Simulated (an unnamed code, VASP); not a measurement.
PtSe2 in VASP and in the unnamed code

```
CELL_PARAMETERS angstrom
3.72400 0.00000 0.00000
-1.86200 3.22508 0.00000
0.00000 0.00000 4.91014
ATOMIC_POSITIONS crystal
Pt 0.00000 0.00000 0.00000
Se 0.33333 0.66667 0.25000
Se 0.66667 0.33333 0.75000
```

Change from the starting cell: strain +0.000 along x and y, -0.030 along z, atoms carried along.

Alike in both runs: task single point; functional r2SCAN; k mesh 12 × 12 × 10; occupations gaussian, width 0.15 eV; no spin polarisation.

|  | VASP | unnamed code |
| --- | --- | --- |
| version | VASP 6.6.1 | unnamed code |
| potentials or method | VASP PAW PBE potentials, release 64 (Pt, Se) | scalar-relativistic, plane waves, PAW |
| plane-wave cutoff (eV) | 520 | 500 |
| valence electrons in the cell | 22 | 50 |

VASP gave:

| Quantity | Value |
| --- | --- |
| gap on the k mesh at the Fermi level (eV) | none |
| pressure (GPa) | 8.6 |
| traceless stress, the component that is largest in VASP (GPa) | 0.13 |
| rms of the force components (eV/Å) | 0.394 |

Q: Which values does the unnamed code return?

A: gap on the k mesh at the Fermi level (eV): none; pressure (GPa): 8.5; traceless stress, the component that is largest in VASP (GPa): 0.21; rms of the force components (eV/Å): 0.384.

VASP's potentials were made for PBE, not for r2SCAN. Atom by atom the forces differ by 0.009 eV/Å (rms over components). A gap of «none» marks a metal or a gap that the smearing closes. With one functional, cell and mesh, what is left measures potentials, basis and numerics. VASP's potentials hold 22 valence electrons a cell and the unnamed code's 50, so a difference there can come from the potentials and not from the codes.

Spin-orbit coupling is off throughout.

Cost of the runs:

- unnamed code: 29 s of wall time on 1 thread of an Intel Xeon at 2.7 GHz, started by `dft run input.yaml --threads 1 --pin off --max-ram 2560MiB --backend cpu --events-out ev --progress --plain --runs-dir out`.

Each time is that of a single run on a shared host, so it is rough. A run may also have computed things that aren't shown. The unnamed code was a development build. These times show the scale of the cost.
